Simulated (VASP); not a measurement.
# Pb (Fm-3m) in VASP: further runs

Pb is run at these levels: PBEsol; tasks: relaxation of cell and atoms, single point.

Everything below comes from runs of VASP 6.6.1. Logs are shortened: lines on timing, memory, paths and dates and some standing lists are left out, and cuts for length are marked.

## Step 1: The cell of the first run

The structure is cubic, space group Fm-3m (No. 225). Conventional cell: a = 4.916 Å, b = 4.916 Å, c = 4.916 Å, α = 90.00°, β = 90.00°, γ = 90.00°. Within 4.6 Å of Pb (site symmetry m-3m) lie 12 Pb at 3.48 Å.

## Step 2: Relaxation of cell and atoms, PBEsol, target pressure 0.57 GPa, at which the enthalpy is minimised

Contents of INCAR:

```
PREC = Accurate
ENCUT = 500
EDIFF = 1E-7
ISMEAR = -1
SIGMA = 0.1
LREAL = False
LASPH = True
NELM = 120
ALGO = Normal
ISIF = 3
LWAVE = False
LCHARG = False
GGA = PS
IBRION = 2
NSW = 60
EDIFFG = -0.005
PSTRESS = 5.699999999999999
GGA_COMPAT = False
NELMIN = 4
```

Contents of KPOINTS:

```
Automatic mesh
0
Gamma
  14 14 14
```

Contents of POSCAR:

```
Pb
1.0
    0.0000000000      2.4581910623      2.4581910623
    2.4581910623      0.0000000000      2.4581910623
    2.4581910623      2.4581910623      0.0000000000
Pb
1
Direct
    0.0000000000      0.0000000000      0.0000000000
```

Potentials or basis: VASP PAW PBE potentials, release 64 (Pb_d).

Launch:

```console
$ cat potpaw_PBE.64/Pb_d/POTCAR > POTCAR
$ mpirun -np 1 vasp_std > vasp.out
```

OUTCAR:

```text
PREC = Accurate
   ENCUT = 500
   EDIFF = 1E-7
   ISMEAR = -1
   LREAL = False
   LASPH = True
   NELM = 120
   ISIF = 3
   GGA = PS
   IBRION = 2
   NSW = 60
   EDIFFG = -0.005
   PSTRESS = 5.699999999999999
   NELMIN = 4

 ion  position               nearest neighbor table
   1  0.000  0.000  0.000-

  LATTYP: Found a face centered cubic cell.
 ALAT       =     4.9163821246

  Lattice vectors:

 A1 = (   0.0000000000,   2.4581910623,   2.4581910623)
 A2 = (   2.4581910623,   0.0000000000,   2.4581910623)
 A3 = (   2.4581910623,   2.4581910623,   0.0000000000)

Analysis of symmetry for initial positions (statically):
=====================================================================
 Subroutine PRICEL returns:
 Original cell was already a primitive cell.

 Routine SETGRP: Setting up the symmetry group for a
 face centered cubic supercell.

 Subroutine GETGRP returns: Found 48 space group operations
 (whereof 48 operations were pure point group operations)
 out of a pool of 48 trial point group operations.

The static configuration has the point symmetry O_h .

Analysis of symmetry for dynamics (positions and initial velocities):
=====================================================================
 Subroutine PRICEL returns:
 Original cell was already a primitive cell.

 Routine SETGRP: Setting up the symmetry group for a
 face centered cubic supercell.

 Subroutine GETGRP returns: Found 48 space group operations
 (whereof 48 operations were pure point group operations)
 out of a pool of 48 trial point group operations.

The dynamic configuration has the point symmetry O_h .

 Subroutine INISYM returns: Found 48 space group operations
 (whereof 48 operations are pure point group operations),
 and found     1 'primitive' translations

----------------------------------------------------------------------------------------

                                     Primitive cell

  volume of cell :      29.7082

  direct lattice vectors                    reciprocal lattice vectors
     0.000000000  2.458191062  2.458191062    -0.203401602  0.203401602  0.203401602
     2.458191062  0.000000000  2.458191062     0.203401602 -0.203401602  0.203401602
     2.458191062  2.458191062  0.000000000     0.203401602  0.203401602 -0.203401602

  length of vectors
     3.476407139  3.476407139  3.476407139     0.352301909  0.352301909  0.352301909

  position of ions in fractional coordinates (direct lattice)
     0.000000000  0.000000000  0.000000000

  ion indices of the primitive-cell ions
   primitive index   ion index
                 1           1

----------------------------------------------------------------------------------------

 KPOINTS: Automatic mesh

Automatic generation of k-mesh.
 Grid dimensions read from file:
 generate k-points for:   14   14   14

 Generating k-lattice:

  Cartesian coordinates                     Fractional coordinates (reciprocal lattice)
    -0.014528686  0.014528686  0.014528686     0.071428571  0.000000000  0.000000000
     0.014528686 -0.014528686  0.014528686     0.000000000  0.071428571  0.000000000
     0.014528686  0.014528686 -0.014528686     0.000000000  0.000000000  0.071428571

  Length of vectors
     0.025164422  0.025164422  0.025164422

  Shift w.r.t. Gamma in fractional coordinates (k-lattice)
     0.000000000  0.000000000  0.000000000

 Subroutine IBZKPT returns following result:
 ===========================================

 Found    104 irreducible k-points:

 Following reciprocal coordinates:
            Coordinates               Weight
  0.000000  0.000000  0.000000      1.000000
  0.071429  0.000000  0.000000      8.000000
  0.142857  0.000000  0.000000      8.000000
  0.214286  0.000000  0.000000      8.000000
  0.285714  0.000000  0.000000      8.000000
  0.357143  0.000000  0.000000      8.000000
[... 16 lines left out ...]
  0.214286  0.142857  0.000000     24.000000
  0.285714  0.142857  0.000000     24.000000
 [... further k-points ...]
   k-points           NKPTS =    104   k-points in BZ     NKDIM =    104   number of bands    NBANDS=     11
   number of dos      NEDOS =    301   number of ions     NIONS =      1
   total plane-waves  NPLWV =  21952
   dimension x,y,z NGX =    28 NGY =   28 NGZ =   28
   dimension x,y,z NGXF=    56 NGYF=   56 NGZF=   56
   ions per type =               1
   NGX,Y,Z   is equivalent  to a cutoff of  13.39, 13.39, 13.39 a.u.
   NGXF,Y,Z  is equivalent  to a cutoff of  26.78, 26.78, 26.78 a.u.
 SYSTEM =  unknown system
   PREC   = accura    normal or accurate (medium, high low for compatibility)
   ISTART =      0    job   : 0-new  1-cont  2-samecut
   ICHARG =      2    charge: 1-file 2-atom 10-const
   ISPIN  =      1    spin polarized calculation?
   LNONCOLLINEAR =      F non collinear calculations
   LSORBIT =      F    spin-orbit coupling
   LASPH  =      T    aspherical Exc in radial PAW
   ENCUT  =  500.0 eV  36.75 Ry    6.06 a.u.   6.34  6.34  6.34*2*pi/ulx,y,z
   NELM   =    120;   NELMIN=  4; NELMDL= -5     # of ELM steps
   EDIFF  = 0.1E-06   stopping-criterion for ELM
   LREAL  =      F    real-space projection
   EDIFFG = -.5E-02   stopping-criterion for IOM
   NSW    =     60    number of steps for IOM
   IBRION =      2    ionic relax: 0-MD 1-quasi-New 2-CG
   NFREE  =      1    steps in history (QN), initial steepest desc. (CG)
   ISIF   =      3    stress and relaxation
   ISYM   =      2    0-nonsym 1-usesym 2-fastsym
   POTIM  = 0.5000    time-step for ionic-motion
   TEBEG  =    0.0;   TEEND  =   0.0 temperature during run
   PSTRESS=    5.7 pullay stress
   NELECT =      14.0000    total number of electrons
   NUPDOWN=      -1.0000    fix difference up-down
   EMIN   =  10.00;   EMAX   =-10.00  energy-range for DOS
   EFERMI =   0.00;   METHOD = LEGACY
   ISMEAR =    -1;   SIGMA  =   0.10  broadening in eV -4-tet -1-fermi 0-gaus
   EFERMI_NEDOS =   21; number of points for ismear=-14 and -15
   IALGO  =     38    algorithm
   IMIX   =      4    mixing-type and parameters
     AMIX     =   0.40;   BMIX     =  1.00
     AMIX_MAG =   1.60;   BMIX_MAG =  1.00
  volume/ion in A,a.u.               =      29.71       200.48
  Fermi-wavevector in a.u.,A,eV,Ry     =   1.273968  2.407451 22.082183  1.622995
  Thomas-Fermi vector in A             =   2.406762
   LORBIT       =      0    0 simple, 1 ext, 2 COOP (PROOUT), +10 PAW based schemes
   GGA     = PS    functional components
   LHFCALC =     F    Hartree Fock is set to
   AEXX    =    0.0000 exact exchange contribution
   IVDW    =     0    specifies the selected vdW correction
   LEPSILON=     F    determine dielectric tensor
   LRPA    =     F    only Hartree local field effects (RPA)
 conjugate gradient relaxation of ions
 non-spin polarized calculation
  energy-cutoff  :      500.00
  volume of cell :       29.71
 maximum number of plane-waves:       769
 NGX is ok and might be reduce to    28

--------------------------------------- Ionic step        1  -------------------------------------------

 number of electron      13.9999999 magnetization

 Free energy of the ion-electron system (eV)
  ---------------------------------------------------
  ext. energy  EPLUGINS =         0.00000000
  ---------------------------------------------------
  free energy    TOTEN  =        -4.00940026 eV

  energy without entropy =       -3.99409963  energy(sigma->0) =       -4.00174994

------------------------ aborting loop because EDIFF is reached ----------------------------------------

  FORCE on cell =-STRESS in cart. coord.  units (eV):
  Direction    XX          YY          ZZ          XY          YZ          ZX
  --------------------------------------------------------------------------------------
  -------------------------------------------------------------------------------------
  Total        0.0923187      0.0923187      0.0923187      0.0000000      0.0000000      0.0000000
  in kB        4.9787842      4.9787842      4.9787842      0.0000000      0.0000000      0.0000000
  external PRESSURE =      -0.7212158 kB  Pullay stress =       5.7000000 kB
[... 59 lines left out ...]
  enthalpy is  TOTEN    =        -3.9037169806 eV   P V=        0.1054873408

--------------------------------------- Ionic step        3  -------------------------------------------

 number of electron      13.9999999 magnetization

 Free energy of the ion-electron system (eV)
  ---------------------------------------------------
  ext. energy  EPLUGINS =         0.00000000
  ---------------------------------------------------
  free energy    TOTEN  =        -4.00925879 eV

  energy without entropy =       -3.99396636  energy(sigma->0) =       -4.00161258

 E-fermi :   7.3813     XC(G=0): -10.4466

 val. band max:        7.3768604623   @ k =  -0.2857   0.2857   0.0714
 cond. band min:       7.4159229578   @ k =   0.3571   0.2143   0.0000
 fundamental gap:      0.0390624955
 Fermi energy:         7.3812590877

 k-point     1 :       0.0000    0.0000    0.0000
  band No.  band energies     occupation
      1      -9.6547      2.00000
      2      -9.6547      2.00000
      3      -9.6547      2.00000
      4      -9.5031      2.00000
      5      -9.5031      2.00000
      6      -4.5711      2.00000
      7      14.9336      0.00000
      8      14.9336      0.00000
      9      14.9336      0.00000
     10      17.1249      0.00000
     11      18.9445      0.00000
[... 309 lines left out ...]
 k-point    24 :       0.2857    0.1429    0.0000
  band No.  band energies     occupation
      1      -9.7000      2.00000
      2      -9.5929      2.00000
      3      -9.5621      2.00000
      4      -9.5177      2.00000
      5      -9.4288      2.00000
      6      -3.1007      2.00000
      7       8.6366      0.00001
      8      12.1636      0.00000
      9      12.4406      0.00000
     10      15.8297      0.00000
     11      17.4760      0.00000

 [... further k-points ...]

------------------------ aborting loop because EDIFF is reached ----------------------------------------

  FORCE on cell =-STRESS in cart. coord.  units (eV):
  Direction    XX          YY          ZZ          XY          YZ          ZX
  --------------------------------------------------------------------------------------
  -------------------------------------------------------------------------------------
  Total        0.1057052      0.1057052      0.1057052      0.0000000      0.0000000     -0.0000000
  in kB        5.7088863      5.7088863      5.7088863      0.0000000      0.0000000     -0.0000000
  external PRESSURE =       0.0088863 kB  Pullay stress =       5.7000000 kB
[... 16 lines left out ...]
  FREE ENERGIE OF THE ION-ELECTRON SYSTEM (eV)
  ---------------------------------------------------
  free  energy   TOTEN  =        -4.0092587924 eV

  energy  without entropy=       -3.9939663597  energy(sigma->0) =       -4.00161258

  enthalpy is  TOTEN    =        -3.9037180948 eV   P V=        0.1055406976

 reached required accuracy - stopping structural energy minimisation
```

Wall time 2.1 min (1 thread of Intel Xeon 8481C, shared host); peak memory 0.18 GiB.

What came out:

- Free energy: -4.0093 eV
- Relaxed volume: 29.67 Å³/atom
- Relaxed cell: a = 3.475 Å, b = 3.475 Å, c = 3.475 Å, α = 60.00°, β = 60.00°, γ = 60.00°
- Space group after relaxing (to 0.1 Å): Fm-3m (No. 225)
- Energy change on relaxing (the run minimises the enthalpy): +0.1 meV/atom
- Ionic steps: 3
- Pressure after relaxing: 0.6 GPa
- Band gap on the k mesh: zero (bands 7 and 8 overlap by 9.20 eV)

Step by step:
```tsv
step	energy change (eV)	largest force (eV/Å)	pressure (GPa)	volume (Å³)
1	0.0000	0.0000	0.50	29.71
2	0.0002	0.0000	0.60	29.65
3	0.0001	0.0000	0.57	29.67
```

Final structure:
```cif
data_structure
_symmetry_space_group_name_H-M 'P 1'
_symmetry_Int_Tables_number 1
_cell_length_a 3.4747
_cell_length_b 3.4747
_cell_length_c 3.4747
_cell_angle_alpha 60.000
_cell_angle_beta 60.000
_cell_angle_gamma 60.000
_cell_volume 29.67
loop_
_atom_site_label
_atom_site_type_symbol
_atom_site_fract_x
_atom_site_fract_y
_atom_site_fract_z
_atom_site_occupancy
Pb1 Pb 0.00000 0.00000 0.00000 1
```

Caveat: the cell is relaxed towards a set pressure, so the run minimises the enthalpy, not the energy; the PAW data sets were made with another functional, which shifts forces and pressure a little; spin-orbit coupling is left out, which moves the levels of the heavy elements.

## Step 3: Single point, PBEsol

This run uses another cell than the first one, of 30.07 Å³/atom.

Contents of INCAR:

```
  ALGO = Normal
  EDIFF = 1E-6
  ENCUT = 500
  GGA = PS
  GGA_COMPAT = False
  ISIF = 2
  ISMEAR = -1
  LASPH = True
  LCHARG = True
  LELF = True
  LREAL = False
  LVHAR = True
  LWAVE = False
  NBANDS = 13
  NELM = 120
  PREC = Accurate
  SIGMA = 0.1
```

Contents of KPOINTS:

```
k-points
0
Gamma
  14 14 14
```

Contents of POSCAR:

```
Pb
1.0
    0.0000000000      2.4681032303      2.4681032303
    2.4681032303      0.0000000000      2.4681032303
    2.4681032303      2.4681032303      0.0000000000
Pb
1
Direct
    0.0000000000      0.0000000000      0.0000000000
```

Potentials or basis: VASP PAW PBE potentials, release 64 (Pb_d).

Launch:

```console
$ cat potpaw_PBE.64/Pb_d/POTCAR > POTCAR
$ mpirun -np 1 vasp_std > vasp.out
```

Run time: 34 s. Hardware: 1 thread of Intel Xeon 8481C, shared host; peak memory 0.18 GiB.

Results (log left out):

- Free energy: -4.0100 eV
- Pressure: -0.1 GPa
- Band gap on the k mesh: zero (bands 7 and 8 overlap by 9.07 eV)

Levels at points of the mesh, in eV from the Fermi level:
```csv
k point,band 4,band 5,band 6,band 7,band 8,band 9,band 10,band 11
"(0.00, 0.00, 0.00)",-16.88,-16.88,-11.85,7.45,7.45,7.45,9.74,11.39
"(0.50, 0.00, 0.00)",-16.74,-16.74,-8.17,-4.29,5.59,5.59,9.21,9.51
"(0.50, 0.50, 0.00)",-16.70,-16.70,-6.74,-3.35,2.02,2.02,5.36,6.64
```

Caveat: the PAW data sets were made with another functional, which shifts forces and pressure a little; spin-orbit coupling is left out, which moves the levels of the heavy elements.

The gap in the log of VASP goes by the Fermi energy; the results here count the filled bands.